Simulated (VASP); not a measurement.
A run of VASP 6.6.1 is set up as follows.

Contents of INCAR:

```
SYSTEM = OsIBr
ALGO = Normal
DIPOL = 0.5 0.5 0.291
EDIFF = 1E-6
ENCUT = 520
GGA = PS
IDIPOL = 3
ISIF = 2
ISMEAR = -1
LASPH = .True.
LCHARG = .False.
LDIPOL = .True.
LREAL = .False.
LWAVE = .False.
NBANDS = 18
NELM = 100
PREC = Accurate
SIGMA = 0.02
```

Contents of KPOINTS:

```
k-points
0
Gamma
  12 12 1
  0 0 0
```

File POSCAR:

```
OsIBr
1.0
    3.7171253432      0.0000000000      0.0000000000
   -1.8585626716      3.2191249763      0.0000000000
    0.0000000000      0.0000000000     30.9119133568
Os Br I
1 1 1
Direct
    0.3333333333      0.6666666667      0.2848176515
    0.6666666667      0.3333333333      0.3462089911
    0.6666666667      0.3333333333      0.2424230106
```

Potentials or basis: VASP PAW PBE potentials, release 64 (Os, Br, I).

Command:

```console
$ cat potpaw_PBE.64/Os/POTCAR potpaw_PBE.64/Br/POTCAR potpaw_PBE.64/I/POTCAR > POTCAR
$ mpirun -np 1 vasp_std > vasp.out
```

Problem. What does it give for the band gap on the k mesh?

Solution. 0.57 eV (least direct gap 0.77 eV).

Problem. What does it give for the largest force?

Solution. 0.024 eV/Å.

Forces in eV/Å, atoms in the order of the input:
```
Os   0.000  0.000  0.008
Br   0.000  0.000  0.016
I    0.000  0.000 -0.024
```

Caveat: the PAW data sets were made with another functional, which shifts forces and pressure a little; spin-orbit coupling is left out, which moves the levels of the heavy elements.

Time and hardware: a run of the PBEsol single point behind this (3 atoms in its input) took 1.8 min (wall time) on one MPI rank of Intel Xeon 6975P-C (Granite Rapids). The host was shared with other jobs, which can slow a run.
